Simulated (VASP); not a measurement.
# MgSn6N (P1) in VASP: single point with PBE

Aim: the single point of MgSn6N with PBE.

Everything below comes from runs of VASP 6.6.1. Logs are shortened: lines on timing, memory, paths and dates and some standing lists are left out, and cuts for length are marked.

### Step 1. The cell of the first run

The typed cell holds 8 atoms: a = 3.162 Å, b = 3.072 Å, c = 19.780 Å, α = 90.02°, β = 87.44°, γ = 89.98°.

### Step 2. Single point, PBE

File INCAR:

```
PREC = Accurate ; ENCUT = 520
EDIFF = 1E-6 ; ISMEAR = 0
SIGMA = 0.2 ; LREAL = False
LASPH = True ; NELM = 100
ALGO = Normal ; ISIF = 2
LWAVE = False ; LCHARG = False
GGA = PE ; NBANDS = 56
```

File KPOINTS:

```
regular mesh
0
Gamma
  8 8 1
```

File POSCAR:

```
MgSn6N
1.0
    3.1609081215      0.0004346201      0.0695665681
    0.0008720321      3.0719426009     -0.0003553350
    0.4483818083     -0.0036008705     19.7753175076
Mg Sn N
1 6 1
Direct
    0.0000112114      1.1251516932     -0.0000001266
    0.6951188891      0.6247663123      0.5741770152
    0.3049937202      0.6245869942      0.4258117191
    0.4498605010      0.6252152891      0.1194365298
    0.5500837542      0.6251906187      0.8805679017
    0.2481032154     -0.3749917190      0.7215937287
   -0.2482011593     -0.3750650069      0.2784141122
    0.5000298680      0.6251458183     -0.0000008800
```

Potentials or basis: VASP PAW PBE potentials, release 64 (Mg, Sn_d, N).

The run is started by

```bash
cat potpaw_PBE.64/Mg/POTCAR potpaw_PBE.64/Sn_d/POTCAR potpaw_PBE.64/N/POTCAR > POTCAR
mpirun -np 1 vasp_std > vasp.out
```

OUTCAR:

```text
PREC = Accurate
   ENCUT = 520
   EDIFF = 1E-6
   ISMEAR = 0
   LREAL = False
   LASPH = True
   NELM = 100
   ISIF = 2
   GGA = PE

 ion  position               nearest neighbor table
   1  0.000  0.125  1.000-   8 2.20   8 2.20   8 2.20   8 2.20   5 3.20   4 3.20   4 3.20   5 3.20
                             5 3.25   4 3.26   5 3.26   4 3.26
   2  0.695  0.625  0.574-   6 3.18   3 3.23   3 3.44   6 3.47
   3  0.305  0.625  0.426-   7 3.18   2 3.23   2 3.44   7 3.47
   4  0.450  0.625  0.119-   8 2.36   1 3.20   1 3.20   1 3.26   1 3.26   7 3.33
   5  0.550  0.625  0.881-   8 2.36   1 3.20   1 3.20   1 3.25   1 3.26   6 3.33
   6  0.248  0.625  0.722-   2 3.18   5 3.33   2 3.47
   7  0.752  0.625  0.278-   3 3.18   4 3.33   3 3.47
   8  0.500  0.625  1.000-   1 2.20   1 2.20   1 2.20   1 2.20   5 2.36   4 2.36

  LATTYP: Found a triclinic cell.
 ALAT       =     4.4073663831
 B/A-ratio  =     0.6970019005
 C/A-ratio  =     4.7724202426
 COS(alpha) =     0.0001480142
 COS(beta)  =     0.2458900870
 COS(gamma) =     0.6967015261

  Lattice vectors:

 A1 = (  -3.1600360894,   3.0715079808,  -0.0699219031)
 A2 = (   0.0008720321,   3.0719426009,  -0.0003553350)
 A3 = (  -6.7701980513,   0.0027316303, -19.9144506438)

Analysis of symmetry for initial positions (statically):
=====================================================================
 Subroutine PRICEL returns:
 Original cell was already a primitive cell.

 Routine SETGRP: Setting up the symmetry group for a
 triclinic supercell.

 Subroutine GETGRP returns: Found  1 space group operations
 (whereof  1 operations were pure point group operations)
 out of a pool of  2 trial point group operations.

The static configuration has the point symmetry C_1 .

Analysis of symmetry for dynamics (positions and initial velocities):
=====================================================================
 Subroutine PRICEL returns:
 Original cell was already a primitive cell.

 Routine SETGRP: Setting up the symmetry group for a
 triclinic supercell.

 Subroutine GETGRP returns: Found  1 space group operations
 (whereof  1 operations were pure point group operations)
 out of a pool of  2 trial point group operations.

The dynamic configuration has the point symmetry C_1 .

 Subroutine INISYM returns: Found  1 space group operations
 (whereof  1 operations are pure point group operations),
 and found     1 'primitive' translations

----------------------------------------------------------------------------------------

                                     Primitive cell

  volume of cell :     191.9250

  direct lattice vectors                    reciprocal lattice vectors
     3.160908121  0.000434620  0.069566568     0.316522742 -0.000090681 -0.007176793
     0.000872032  3.071942601 -0.000355335    -0.000046087  0.325526936  0.000060320
     0.448381808 -0.003600871 19.775317508    -0.001113480  0.000006168  0.050593336

  length of vectors
     3.161673584  3.071942745 19.780400444     0.316604107  0.325526945  0.050605588

  position of ions in fractional coordinates (direct lattice)
     0.000011211  0.125151693  0.999999873
     0.695118889  0.624766312  0.574177015
     0.304993720  0.624586994  0.425811719
     0.449860501  0.625215289  0.119436530
     0.550083754  0.625190619  0.880567902
     0.248103215  0.625008281  0.721593729
     0.751798841  0.624934993  0.278414112
     0.500029868  0.625145818  0.999999120

  ion indices of the primitive-cell ions
   primitive index   ion index
                 1           1
                 2           2
                 3           3
                 4           4
                 5           5
                 6           6
                 7           7
                 8           8

----------------------------------------------------------------------------------------

 KPOINTS: regular mesh

Automatic generation of k-mesh.
 Grid dimensions read from file:
 generate k-points for:    8    8    1

 Generating k-lattice:

  Cartesian coordinates                     Fractional coordinates (reciprocal lattice)
     0.039565343 -0.000011335 -0.000897099     0.125000000  0.000000000  0.000000000
    -0.000005761  0.040690867  0.000007540    -0.000000000  0.125000000  0.000000000
    -0.001113480  0.000006168  0.050593336     0.000000000  0.000000000  1.000000000

  Length of vectors
     0.039575513  0.040690868  0.050605588

  Shift w.r.t. Gamma in fractional coordinates (k-lattice)
     0.000000000  0.000000000  0.000000000

 Subroutine IBZKPT returns following result:
 ===========================================

 Found     34 irreducible k-points:

 Following reciprocal coordinates:
            Coordinates               Weight
  0.000000  0.000000  0.000000      1.000000
  0.125000  0.000000  0.000000      2.000000
  0.250000  0.000000  0.000000      2.000000
  0.375000  0.000000 -0.000000      2.000000
  0.500000  0.000000  0.000000      1.000000
 -0.000000  0.125000  0.000000      2.000000
[... 16 lines left out ...]
  0.125000  0.375000  0.000000      2.000000
  0.250000  0.375000  0.000000      2.000000
 [... further k-points ...]
   k-points           NKPTS =     34   k-points in BZ     NKDIM =     34   number of bands    NBANDS=     56
   number of dos      NEDOS =    301   number of ions     NIONS =      8
   total plane-waves  NPLWV =  86400
   dimension x,y,z NGX =    24 NGY =   24 NGZ =  150
   dimension x,y,z NGXF=    48 NGYF=   48 NGZF=  300
   ions per type =               1   6   1
   NGX,Y,Z   is equivalent  to a cutoff of  12.62, 12.99, 12.61 a.u.
   NGXF,Y,Z  is equivalent  to a cutoff of  25.24, 25.98, 25.21 a.u.
 SYSTEM =  unknown system
   PREC   = accura    normal or accurate (medium, high low for compatibility)
   ISTART =      0    job   : 0-new  1-cont  2-samecut
   ICHARG =      2    charge: 1-file 2-atom 10-const
   ISPIN  =      1    spin polarized calculation?
   LNONCOLLINEAR =      F non collinear calculations
   LSORBIT =      F    spin-orbit coupling
   LASPH  =      T    aspherical Exc in radial PAW
   ENCUT  =  520.0 eV  38.22 Ry    6.18 a.u.   5.88  5.71 36.78*2*pi/ulx,y,z
   NELM   =    100;   NELMIN=  2; NELMDL= -5     # of ELM steps
   EDIFF  = 0.1E-05   stopping-criterion for ELM
   LREAL  =      F    real-space projection
   EDIFFG = 0.1E-04   stopping-criterion for IOM
   NSW    =      0    number of steps for IOM
   IBRION =     -1    ionic relax: 0-MD 1-quasi-New 2-CG
   NFREE  =      0    steps in history (QN), initial steepest desc. (CG)
   ISIF   =      2    stress and relaxation
   ISYM   =      2    0-nonsym 1-usesym 2-fastsym
   POTIM  = 0.5000    time-step for ionic-motion
   TEBEG  =    0.0;   TEEND  =   0.0 temperature during run
   PSTRESS=    0.0 pullay stress
   NELECT =      91.0000    total number of electrons
   NUPDOWN=      -1.0000    fix difference up-down
   EMIN   =  10.00;   EMAX   =-10.00  energy-range for DOS
   EFERMI =   0.00;   METHOD = LEGACY
   ISMEAR =     0;   SIGMA  =   0.20  broadening in eV -4-tet -1-fermi 0-gaus
   EFERMI_NEDOS =   21; number of points for ismear=-14 and -15
   IALGO  =     38    algorithm
   IMIX   =      4    mixing-type and parameters
     AMIX     =   0.40;   BMIX     =  1.00
     AMIX_MAG =   1.60;   BMIX_MAG =  1.00
  volume/ion in A,a.u.               =      23.99       161.90
  Fermi-wavevector in a.u.,A,eV,Ry     =   1.276570  2.412368 22.172487  1.629632
  Thomas-Fermi vector in A             =   2.409219
   LORBIT       =      0    0 simple, 1 ext, 2 COOP (PROOUT), +10 PAW based schemes
   GGA     = PE    functional components
   LHFCALC =     F    Hartree Fock is set to
   AEXX    =    0.0000 exact exchange contribution
   IVDW    =     0    specifies the selected vdW correction
   LEPSILON=     F    determine dielectric tensor
   LRPA    =     F    only Hartree local field effects (RPA)
 non-spin polarized calculation
 Gauss-broadening in eV      SIGMA  =   0.20
  energy-cutoff  :      520.00
  volume of cell :      191.93
 maximum number of plane-waves:      5212
   NGX = 11   NGY = 11   NGZ = 73

 number of electron      91.0000016 magnetization

 Free energy of the ion-electron system (eV)
  ---------------------------------------------------
  ext. energy  EPLUGINS =         0.00000000
  ---------------------------------------------------
  free energy    TOTEN  =       -33.22996498 eV

  energy without entropy =      -33.15568623  energy(sigma->0) =      -33.19282561

 E-fermi :   7.1231     XC(G=0): -10.1387

 val. band max:        7.0481983248   @ k =  -0.0000   0.2500   0.0000
 cond. band min:       7.1443086571   @ k =  -0.3750   0.2500  -0.0000
 fundamental gap:      0.0961103323
 Fermi energy:         7.1231464735

 k-point     1 :       0.0000    0.0000    0.0000
  band No.  band energies     occupation
      1     -14.4980      2.00000
      2     -14.4975      2.00000
      3     -14.4737      2.00000
      4     -14.4668      2.00000
      5     -14.4568      2.00000
      6     -14.4544      2.00000
[... 48 lines left out ...]
     55      13.4370      0.00000
     56      13.5231      0.00000

 k-point     2 :       0.1250    0.0000    0.0000
  band No.  band energies     occupation
      1     -14.4792      2.00000
      2     -14.4777      2.00000
      3     -14.4587      2.00000
      4     -14.4494      2.00000
      5     -14.4338      2.00000
      6     -14.4268      2.00000
[... 48 lines left out ...]
     55      13.4132      0.00000
     56      13.6718      0.00000

 k-point     3 :       0.2500    0.0000    0.0000
  band No.  band energies     occupation
      1     -14.4517      2.00000
      2     -14.4480      2.00000
      3     -14.4332      2.00000
      4     -14.4248      2.00000
      5     -14.4024      2.00000
      6     -14.3812      2.00000
[... 1172 lines left out ...]
 k-point    23 :       0.1250    0.3750    0.0000
  band No.  band energies     occupation
      1     -14.3611      2.00000
      2     -14.3529      2.00000
      3     -14.3387      2.00000
      4     -14.3372      2.00000
      5     -14.3328      2.00000
      6     -14.3208      2.00000
[... 48 lines left out ...]
     55      12.0757      0.00000
     56      12.5652      0.00000

 k-point    24 :       0.2500    0.3750    0.0000
  band No.  band energies     occupation
      1     -14.3139      2.00000
      2     -14.3104      2.00000
      3     -14.3081      2.00000
      4     -14.3063      2.00000
      5     -14.3036      2.00000
      6     -14.3032      2.00000
[... 48 lines left out ...]
     55      10.9953      0.00000
     56      11.8238      0.00000

 [... further k-points ...]
[... 5 lines left out ...]
  --------------------------------------------------------------------------------------
  -------------------------------------------------------------------------------------
  Total       -0.0686337     -0.1029659     -0.0274669     -0.0093887      0.0053102      0.0203615
  in kB       -0.5729496     -0.8595526     -0.2292918     -0.0783761      0.0443288      0.1699767
  external PRESSURE =      -0.5539313 kB  Pullay stress =       0.0000000 kB

 VOLUME and BASIS-vectors are now :
 -----------------------------------------------------------------------------
  energy-cutoff  :      520.00
  volume of cell :      191.93
      direct lattice vectors                 reciprocal lattice vectors
     3.160908121  0.000434620  0.069566568     0.316522742 -0.000090681 -0.007176793
     0.000872032  3.071942601 -0.000355335    -0.000046087  0.325526936  0.000060320
     0.448381808 -0.003600871 19.775317508    -0.001113480  0.000006168  0.050593336

 POSITION                                       TOTAL-FORCE (eV/Angst)
 -----------------------------------------------------------------------------------
      0.44853      0.38086     19.77527         0.000125      0.000119      0.000113
      2.45520      1.91748     11.40267         0.000926      0.000165      0.000995
      1.15553      1.91729      8.44156        -0.001179      0.000190     -0.000311
      1.47607      1.92039      2.39297        -0.001989      0.000696      0.003679
      2.13414      1.91762     17.45156         0.002311     -0.001092     -0.003958
      1.10833      1.91750     14.28678         0.000490      0.000002     -0.000595
      2.50175      1.91909      5.55781        -0.000274     -0.000095     -0.000153
      2.02948      1.91703     19.80986        -0.000411      0.000014      0.000230
 -----------------------------------------------------------------------------------
    total drift:                                0.000009      0.000021     -0.000140

  FREE ENERGIE OF THE ION-ELECTRON SYSTEM (eV)
  ---------------------------------------------------
  free  energy   TOTEN  =       -33.2299649829 eV

  energy  without entropy=      -33.1556862282  energy(sigma->0) =      -33.19282561
```

Run time: 4.4 min. Hardware: 1 thread of AMD EPYC 9R45 (Zen 5), shared host; peak memory 0.42 GiB.

Results:

```yaml
Free_energy: -33.2300 eV
Pressure: -0.1 GPa
Largest_force: 0.005 eV/Å
Band_gap_on_the_k_mesh: zero (an odd number of electrons rules out a gap without spin polarisation)
```

Forces in eV/Å, atoms in the order of the input:
```
Mg   0.000  0.000  0.000
Sn   0.001  0.000  0.001
Sn  -0.001  0.000  0.000
Sn  -0.002  0.001  0.004
Sn   0.002 -0.001 -0.004
Sn   0.000  0.000 -0.001
Sn   0.000  0.000  0.000
N    0.000  0.000  0.000
```

Caveat: spin-orbit coupling is left out, which moves the levels of the heavy elements.

The gap in the log of VASP goes by the Fermi energy; the results here count the filled bands.